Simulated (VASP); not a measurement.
Input of a VASP 6.6.1 run:

Contents of INCAR:

```
SYSTEM = Sr8YZr6O24
PREC     = Accurate       ! precision mode
ENCUT    = 520            ! plane-wave cutoff, eV
EDIFF    = 1E-6           ! SCF threshold, eV
ISMEAR   = -1             ! smearing method
SIGMA    = 0.05           ! smearing width, eV
LREAL    = Auto         
LASPH    = .TRUE.         ! aspherical terms in the spheres
NELM     = 200            ! most SCF steps
ALGO     = Normal         ! electronic algorithm
ISIF     = 2              ! what is computed and relaxed
LWAVE    = .FALSE.        ! write WAVECAR
LCHARG   = .FALSE.        ! write CHGCAR
ISPIN    = 2              ! spin polarisation
MAGMOM   = 0 0 0 0 0 0 0 0 0.077 0 0 0 0 0 0 0.077 0.077 0 0 0 0 0.077 0.077 0.077 0 0 0.077 0.077 0 0 0.077 0.077 0 0.077 0 0 0.077 0 0.077 ! initial moments
LORBIT   = 11             ! projections on sites
LMAXMIX  = 4              ! l up to which the mixer works
GGA      = PS             ! functional
ISYM     = -1           
NBANDS   = 182            ! bands
GGA_COMPAT= .FALSE.
```

File KPOINTS:

```
explicit points
1
Reciprocal
  0.25000000   0.25000000   0.25000000 1
```

POSCAR

```
Sr8YZr6O24
1.0
    8.2600000000      0.0000000000      0.0000000000
    0.0000000000      8.2600000000      0.0000000000
    0.0000000000      0.0000000000      8.2600000000
Sr Y Zr O
8 1 6 24
Direct
    0.9868290000      0.9775820000      0.0110930000
    0.9779600000      0.9623230000      0.5290590000
    0.9981900000      0.4873490000      0.0082510000
    0.9897040000      0.4962690000      0.5329520000
    0.5113960000      0.0025410000      0.9650110000
    0.5023760000      0.0153690000      0.4929650000
    0.5206030000      0.5364840000      0.9711440000
    0.5142480000      0.5217810000      0.4932690000
    0.2491510000      0.2483500000      0.2500870000
    0.2496080000      0.2506860000      0.7503050000
    0.2508150000      0.7506830000      0.2526090000
    0.2500680000      0.7492330000      0.7501360000
    0.7507490000      0.2513910000      0.2493800000
    0.7510200000      0.2502520000      0.7504830000
    0.7484210000      0.7488370000      0.2507050000
    0.1929460000      0.2074290000      0.9895640000
    0.3074620000      0.2910330000      0.5099750000
    0.2890510000      0.7897010000      0.0013170000
    0.2114370000      0.7062040000      0.5007660000
    0.7924840000      0.2154220000      0.0003440000
    0.7093240000      0.2846570000      0.4991220000
    0.7126440000      0.7895840000      0.0145400000
    0.7872060000      0.7086430000      0.4869570000
    0.9897620000      0.3164600000      0.2802920000
    0.0012980000      0.2235420000      0.6955640000
    0.0001280000      0.7212050000      0.2039410000
    0.0123660000      0.7884530000      0.7797630000
    0.5104410000      0.1804450000      0.2193240000
    0.4992670000      0.2764520000      0.8024020000
    0.4992190000      0.7791480000      0.3012540000
    0.4881910000      0.7130570000      0.7223930000
    0.2004650000      0.9892570000      0.3000930000
    0.2868900000      0.0000690000      0.7150590000
    0.2968590000      0.5092420000      0.1988110000
    0.2131070000      0.4997390000      0.7878890000
    0.7929330000      0.9998100000      0.2868110000
    0.7134710000      0.0134120000      0.7163870000
    0.7025640000      0.4993660000      0.2125390000
    0.7873010000      0.4870940000      0.7831510000
```

Potentials or basis: VASP PAW PBE potentials, release 64 (Sr_sv, Y_sv, Zr_sv, O).

Command:

```bash
$ cat potpaw_PBE.64/Sr_sv/POTCAR potpaw_PBE.64/Y_sv/POTCAR potpaw_PBE.64/Zr_sv/POTCAR potpaw_PBE.64/O/POTCAR > POTCAR
$ mpirun -np 1 vasp_std > vasp.out
```

Question: What does it give for the largest force?

Answer: 0.173 eV/Å.

Question: What does it give for the net moment?

Answer: 0.00 μB per cell.

Question: What does it give for the pressure?

Answer: -1.3 GPa.

Forces on the atoms (eV/Å):
```
Sr   0.015 -0.059 -0.056
Sr  -0.019 -0.045  0.037
Sr   0.020  0.039 -0.014
Sr  -0.004  0.009  0.011
Sr  -0.019 -0.021  0.002
Sr   0.029 -0.011  0.008
Sr  -0.022  0.052 -0.028
Sr  -0.022  0.022  0.036
Y    0.084  0.068 -0.031
Zr   0.025 -0.064  0.004
Zr  -0.023 -0.124 -0.106
Zr  -0.024  0.064  0.048
Zr  -0.115 -0.115  0.060
Zr  -0.029 -0.020 -0.055
Zr   0.041  0.077 -0.003
O   -0.003  0.003  0.009
O   -0.009  0.003  0.015
O    0.009 -0.002  0.040
O   -0.011  0.039 -0.046
O   -0.006  0.034  0.002
O   -0.002 -0.018  0.019
O    0.066  0.008 -0.078
O   -0.053 -0.017  0.064
O    0.000  0.007  0.004
O   -0.026  0.005  0.016
O   -0.028  0.000  0.000
O   -0.045 -0.001  0.028
O    0.010  0.054 -0.004
O    0.043  0.015 -0.011
O    0.004 -0.033  0.007
O    0.061  0.002 -0.023
O   -0.026  0.042  0.008
O    0.021  0.042 -0.031
O   -0.006  0.004  0.046
O   -0.009 -0.065 -0.003
O    0.044  0.032  0.035
O    0.044 -0.079  0.048
O    0.023 -0.028 -0.014
O   -0.041  0.083 -0.044
```

Caveat: the PAW data sets were made with another functional, which shifts forces and pressure a little.

Time and hardware: the PBEsol single point behind this (39 atoms in its input) took 22 min of wall time on one MPI rank of Intel Xeon Platinum 8488C (Sapphire Rapids). The host was shared, so the time is rough.
